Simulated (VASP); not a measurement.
**La3Hf: single point with PBE**

La3Hf:

```
Hf La
1.0
     4.96397    0.00000    0.00000
     0.00000    4.96397    0.00000
     0.00000    0.00000    4.96397
Hf La
1 3
Cartesian
  0.0000 0.0000 0.0000
  0.0000 2.4820 2.4820
  2.4820 0.0000 2.4820
  2.4820 2.4820 0.0000
```

| Item | Value |
| --- | --- |
| Program | VASP 6.6.1 |
| Task | single point |
| Functional | PBE |
| Potentials or basis | VASP PAW PBE potentials, release 64 (Hf_pv, La) |
| Cutoff | 500 eV |
| k mesh | 4 × 4 × 4 |
| Occupations | methfessel-paxton, width 0.0342 eV |
| Spin | no spin polarisation |

The pressure is 2.1 GPa. The band gap on the k mesh is zero (an odd number of electrons rules out a gap without spin polarisation).

Levels at points of the mesh, in eV from the Fermi level:
```
           k point  band 19  band 20  band 21  band 22  band 23  band 24  band 25  band 26
(0.00, 0.00, 0.00)    -2.21    -1.76    -1.76    -1.76     1.42     1.42     1.42     1.72
(0.50, 0.00, 0.00)    -0.84    -0.79    -0.59     0.08     0.08     0.43     0.43     0.56
(0.50, 0.50, 0.00)    -0.45    -0.37     0.06     0.11     0.11     0.29     0.29     0.50
(0.50, 0.50, 0.50)    -1.77     0.91     0.91     1.11     1.11     1.11     1.50     1.54
```

Run time: 50 s on 1 thread of Intel Xeon 8481C, with other jobs on the host, peak memory 0.23 GiB.

Caveat: spin-orbit coupling is left out, which moves the levels of the heavy elements.
